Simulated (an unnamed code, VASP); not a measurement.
CrO2: VASP beside the unnamed code

```xyz
6
Lattice="4.4713 0.0000 0.0000 0.0000 4.4713 0.0000 0.0000 0.0000 2.9952" Properties=species:S:1:pos:R:3 pbc="T T T"
Cr    0.0000    2.2357    0.7487
Cr    2.2357    0.0000    2.2464
O     3.1086    0.8729    0.7488
O     1.3628    3.5984    0.7488
O     0.8729    1.3628    2.2464
O     3.5984    3.1086    2.2464
```

Alike in both runs: functional LDA; k mesh 6 × 6 × 9; collinear spin; Hubbard terms Cr d U = 3.0 eV.

The unnamed code relaxed the structure, and its values are those at the end. VASP's run is a single point on that final structure, the one shown.

|  | VASP | unnamed code |
| --- | --- | --- |
| version | VASP 6.6.1 | unnamed code |
| potentials or method | VASP PAW LDA potentials, release 64 (Cr_pv, O), cutoff 520 eV | plane waves, PAW |
| occupations | fermi-dirac, width 0.1 eV | fermi-dirac |
| valence electrons in the cell | 48 | 52 |

```tsv
	VASP	unnamed code	unnamed code less VASP
rms of the force components (eV/Å)	0.060	0.000	-0.0595
net moment per atom (μB)	0.67	0.67	0.000
size of the moment on the site where the two differ most (μB)	2.33	2.00	-0.331
```

LDA's correlation is that of Perdew and Zunger in VASP and of Perdew and Wang (1992) in the unnamed code. Site moments also hang on the region over which each program counts them. The programs project onto different local orbitals, so the same U acts differently, and such runs can settle in different states. VASP's potentials hold 48 valence electrons a cell and the unnamed code's 52, so a difference there can come from the potentials and not from the codes. The unnamed code's warnings: end state compared, filled band counts differ across k points.
